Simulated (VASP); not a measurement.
**Ga3As4Se: relaxation of shape and atoms at fixed volume with PBE**

Crystal: Ga3As4Se.

```xyz
8
Lattice="3.9892 0.0000 0.0000 -1.9946 3.4548 0.0000 0.0000 0.0000 14.4191" Properties=species:S:1:pos:R:3 pbc="T T T"
Ga    0.0000    2.3032    1.0499
Ga    1.9946    1.1516    4.3396
Ga    0.0000    0.0000    7.6395
As    0.0000    2.3032    3.4959
As    1.9946    1.1516    6.8006
As    0.0000    0.0000   10.1335
As    0.0000    2.3032   11.1686
Se    0.0000    0.0000    0.0428
```

- Program: VASP 6.6.1
- Task: relaxation of shape and atoms at fixed volume
- Functional: PBE
- Potentials or basis: VASP PAW PBE potentials, release 64 (Ga_d, As, Se)
- Cutoff: 600 eV
- k mesh: 12 × 12 × 2
- Occupations: gaussian, width 0.1 eV
- Spin: no spin polarisation
- Dipole correction: no
- Further INCAR settings: ALGO = Normal; EDIFF = 1e-06; IBRION = 2; EDIFFG = -0.01; NSW = 50; ISIF = 4

```json
{"Energy gained by relaxing": "3.2 meV/atom", "Ionic steps": "16", "Pressure after relaxing": "0.7 GPa", "Largest force after relaxing": "0.008 eV/Å", "Band gap on the k mesh": "zero (an odd number of electrons rules out a gap without spin polarisation)"}
```

Forces in eV/Å, atoms in the order of the input:
```
Ga   0.000  0.000 -0.005
Ga   0.000  0.000 -0.003
Ga   0.000  0.000  0.008
As   0.000  0.000 -0.001
As   0.000  0.000  0.004
As   0.000  0.000 -0.004
As   0.000  0.000  0.005
Se   0.000  0.000 -0.005
```

The path:
| step | energy change (eV) | largest force (eV/Å) | pressure (GPa) | volume (Å³) |
| --- | --- | --- | --- | --- |
| 1 | 0.0000 | 0.1984 | 1.87 | 198.72 |
| 2 | -0.0031 | 0.1398 | 1.78 | 198.72 |
| 3 | -0.0040 | 0.1800 | 1.69 | 198.72 |
| 4 | -0.0063 | 0.1717 | 1.63 | 198.72 |
| 5 | -0.0103 | 0.1475 | 1.44 | 198.72 |
| 6 | -0.0107 | 0.1514 | 1.36 | 198.72 |
| 7 | -0.0135 | 0.1231 | 1.27 | 198.72 |
| 8 | -0.0177 | 0.1604 | 1.04 | 198.72 |
| 9 | -0.0214 | 0.0955 | 0.97 | 198.72 |
| 10 | -0.0248 | 0.0480 | 0.85 | 198.72 |
| 11 | -0.0250 | 0.0498 | 0.81 | 198.72 |
| 12 | -0.0252 | 0.0530 | 0.75 | 198.72 |
| 13 | -0.0253 | 0.0274 | 0.77 | 198.72 |
| 14 | -0.0254 | 0.0163 | 0.74 | 198.72 |
| 15 | -0.0255 | 0.0165 | 0.76 | 198.72 |
| 16 | -0.0255 | 0.0083 | 0.73 | 198.72 |

Final structure:
```cif
data_structure
_symmetry_space_group_name_H-M 'P 1'
_symmetry_Int_Tables_number 1
_cell_length_a 4.0136
_cell_length_b 4.0136
_cell_length_c 14.2445
_cell_angle_alpha 90.000
_cell_angle_beta 90.000
_cell_angle_gamma 120.000
_cell_volume 198.72
loop_
_atom_site_label
_atom_site_type_symbol
_atom_site_fract_x
_atom_site_fract_y
_atom_site_fract_z
_atom_site_occupancy
Ga1 Ga 0.33333 0.66667 0.06632 1
Ga2 Ga 0.66667 0.33333 0.29937 1
Ga3 Ga 0.00000 0.00000 0.53290 1
As1 As 0.33333 0.66667 0.23950 1
As2 As 0.66667 0.33333 0.47344 1
As3 As 0.00000 0.00000 0.70924 1
As4 As 0.33333 0.66667 0.78345 1
Se1 Se 0.00000 0.00000 0.99378 1
```

Levels at points of the mesh, in eV from the Fermi level:
```csv
k point,band 30,band 31,band 32,band 33,band 34,band 35,band 36,band 37
"(0.00, 0.00, 0.00)",-1.80,-1.29,-1.29,-1.07,-0.02,0.23,0.58,1.21
"(0.50, 0.00, 0.00)",-3.18,-2.49,-2.47,-0.40,0.12,0.52,0.89,1.08
"(0.00, 0.00, 0.50)",-1.81,-1.28,-1.28,-0.89,-0.21,0.22,0.59,1.22
"(0.50, 0.00, 0.50)",-3.14,-2.49,-2.26,-0.72,0.20,0.81,1.00,1.15
```

Wall time 54 min on 1 thread of Intel(R) Xeon(R) Platinum 8488C (Sapphire Rapids), with other jobs on the host, peak memory 0.58 GiB.

Caveat: this functional lacks dispersion, which binds layers or chains, so the pressure and a relaxed spacing across them are unreliable; an odd number of electrons without spin polarisation forces a metal; a magnetic or distorted state may lie lower.
